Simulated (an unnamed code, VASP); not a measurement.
**Two plane-wave programs on Sb2Pt**

```
Sb Pt
1.0
     6.44000    0.00000    0.00000
     0.00000    6.44000    0.00000
     0.00000    0.00000    6.44000
Sb Pt
8 4
Cartesian
  2.4116 2.4116 2.4116
  0.8084 4.0284 5.6316
  5.6316 0.8084 4.0284
  4.0284 5.6316 0.8084
  4.0284 4.0284 4.0284
  5.6316 2.4116 0.8084
  0.8084 5.6316 2.4116
  2.4116 0.8084 5.6316
  0.0000 0.0000 0.0000
  3.2200 0.0000 3.2200
  3.2200 3.2200 0.0000
  0.0000 3.2200 3.2200
```

Alike in both runs: task electric field gradients; functional r2SCAN; k mesh 5 × 5 × 5; occupations fermi-dirac, width 0.05 eV; no spin polarisation.

|  | VASP | unnamed code |
| --- | --- | --- |
| version | VASP 6.6.1 | unnamed code |
| potentials or method | VASP PAW PBE potentials, release 64 (Sb_d_GW, Pt_sv_GW) | plane-wave PAW, scalar-relativistic |
| plane-wave cutoff (eV) | 470 | 500 |
| valence electrons in the cell | 192 | 192 |

The unnamed code gave:

| Item | Value |
| --- | --- |
| rms of the force components (eV/Å) | 0.063 |
| size of Vzz on the site where it differs most (V/Å²) | 73.3 |

What did VASP give for the same quantities?

rms of the force components (eV/Å): 0.058; size of Vzz on the site where it differs most (V/Å²): 39.7.

VASP's potentials were made for PBE, not for r2SCAN. Atom by atom the forces differ by 0.005 eV/Å (rms over components).

Neither program's run includes spin-orbit coupling.

How long it took:

|  | VASP | unnamed code |
| --- | --- | --- |
| wall time | not given | 49 s |
| run on | 1 core | 1 thread |
| processor | Intel Xeon 6975P-C (Granite Rapids) | Arm Neoverse V2 |
| launch command | `mpirun -np 1 vasp_std > vasp.out` | `dft run input.yaml --threads 1 --pin off --max-ram 3072MiB --backend cpu --events-out ev --progress --plain --runs-dir out` |

Each time is that of a single run on a host shared with other jobs, which can slow it. A time includes anything else that the run computed. The unnamed code was a development build. These times show the scale of the cost.
